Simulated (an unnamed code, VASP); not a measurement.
**Two plane-wave programs on TiC**

File INCAR:

```
PREC = Accurate
ENCUT = 520
EDIFF = 1E-7
ISMEAR = 0
SIGMA = 0.15
LREAL = False
LASPH = True
NELM = 100
ALGO = Normal
ISIF = 2
LWAVE = False
LCHARG = True
GGA = PE
LELF = True
LVHAR = True
NBANDS = 15
```

KPOINTS

```
regular mesh
0
Gamma
  24 24 24
```

Contents of POSCAR:

```
TiC
1.0
    0.0000000000      2.2206230637      2.0581384493
    2.2206230637      0.0000000000      2.0581384493
    2.2206230637      2.2206230637      0.0000000000
Ti C
1 1
Direct
    0.0000000000      0.0000000000      0.0000000000
    0.5000000000      0.5000000000      0.5000000000
```

Input for the unnamed code:

```yaml
crystal:
  lattice:
    - [0.0, 2.2206230637, 2.0581384493]
    - [2.2206230637, 0.0, 2.0581384493]
    - [2.2206230637, 2.2206230637, 0.0]
  atoms:
    - { symbol: Ti, position: [0.0, 0.0, 0.0] }
    - { symbol: C, position: [0.5, 0.5, 0.5] }
basis:
  ecutwfc: 420
kpoints:
  mp_grid: { grid: [24, 24, 24] }
hamiltonian:
  xc: pbe
scf:
  occupations: { method: gaussian, width: 0.15 }
output:
  forces: true
  stress: true
  eigenvalues: true
```

Change from the starting cell: strain +0.025 along x and y, -0.050 along z, atoms carried along.

Alike in both runs: task single point; functional PBE; k mesh 24 × 24 × 24; occupations gaussian, width 0.15 eV; no spin polarisation.

|  | VASP | unnamed code |
| --- | --- | --- |
| version | VASP 6.6.1 | unnamed code |
| potentials or method | VASP PAW PBE potentials, release 64 (Ti_sv, C) | scalar-relativistic, plane waves, PAW |
| plane-wave cutoff (eV) | 520 | 420 |
| valence electrons in the cell | 16 | 16 |

|  | VASP | unnamed code | unnamed code less VASP |
| --- | --- | --- | --- |
| gap on the k mesh at the Fermi level (eV) | none | none | - |
| pressure (GPa) | 3.5 | 3.3 | -0.18 |
| traceless stress, the component that is largest in VASP (GPa) | 22.97 | 22.86 | -0.112 |

A gap of «none» marks a metal or a gap that the smearing closes.

How long it took:

|  | unnamed code | VASP |
| --- | --- | --- |
| wall time | 4.7 s | not given |
| run on | 2 threads | 1 core |
| processor | Intel Xeon Platinum 8488C (Sapphire Rapids) | Intel Xeon Platinum 8259CL (Skylake/Cascade Lake) |
| launch command | `dft run input.yaml --threads 2 --pin off --max-ram 5120MiB --backend cpu --events-out ev --progress --plain --runs-dir out` | `mpirun -np 1 vasp_std > vasp.out` |

Each run was timed once on a shared host, so it is rough. A run may also have computed things that aren't shown. The unnamed code was a development build.
